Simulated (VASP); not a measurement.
Here is a VASP 6.6.1 calculation.

POSCAR

```
HfO2
1.0
    0.0000000000      2.5294413038      2.5294413038
    2.5294413038      0.0000000000      2.5294413038
    2.5294413038      2.5294413038      0.0000000000
Hf O
1 2
Direct
    0.0000000000      0.0000000000      0.0000000000
    0.2500000000      0.2500000000      0.2500000000
    0.7500000000      0.7500000000      0.7500000000
```

File INCAR.step1:

```
SYSTEM = HfO2
PREC = Accurate
ENCUT = 660
ISMEAR = 0
SIGMA = 0.02
LREAL = .FALSE.
LASPH = .TRUE.
NELM = 120
NBANDS = 18
GGA = PE
ALGO = Normal
EDIFF = 1E-5
LWAVE = .TRUE.
LCHARG = .FALSE.
GGA_COMPAT = .FALSE.
```

The input INCAR.step2:

```
SYSTEM = HfO2
PREC = Accurate
ENCUT = 660
EDIFF = 1E-6
ISMEAR = 0
SIGMA = 0.02
LREAL = .FALSE.
LASPH = .TRUE.
NELM = 120
ALGO = Normal
ISIF = 2
LWAVE = .FALSE.
LCHARG = .FALSE.
METAGGA = R2SCAN
LMIXTAU = .TRUE.
NBANDS = 18
ISTART = 1
GGA_COMPAT = .FALSE.
```

KPOINTS

```
regular mesh
0
G
  8 8 8
  0 0 0
```

Potentials or basis: VASP PAW PBE potentials, release 64 (Hf_pv, O).

Run with:

```console
$ cat potpaw_PBE.64/Hf_pv/POTCAR potpaw_PBE.64/O/POTCAR > POTCAR
$ cp INCAR.step1 INCAR
$ mpirun -np 1 vasp_std > vasp.out
$ cp INCAR.step2 INCAR
$ mpirun -np 1 vasp_std > vasp.out
```

Problem. Estimate the band gap on the k mesh.

Solution. 4.32 eV.

Problem. What does it give for the pressure?

Solution. -4.4 GPa.

Caveat: the cell stands under tension; the PAW data sets were made with another functional, which shifts forces and pressure a little; spin-orbit coupling is left out, which moves the levels of the heavy elements. A k mesh can miss the band edges.

Time and hardware: the r2SCAN single point behind this (3 atoms in its input) took 2.5 min (wall time) on one MPI rank of Intel Xeon 8481C. The host was shared with other jobs.
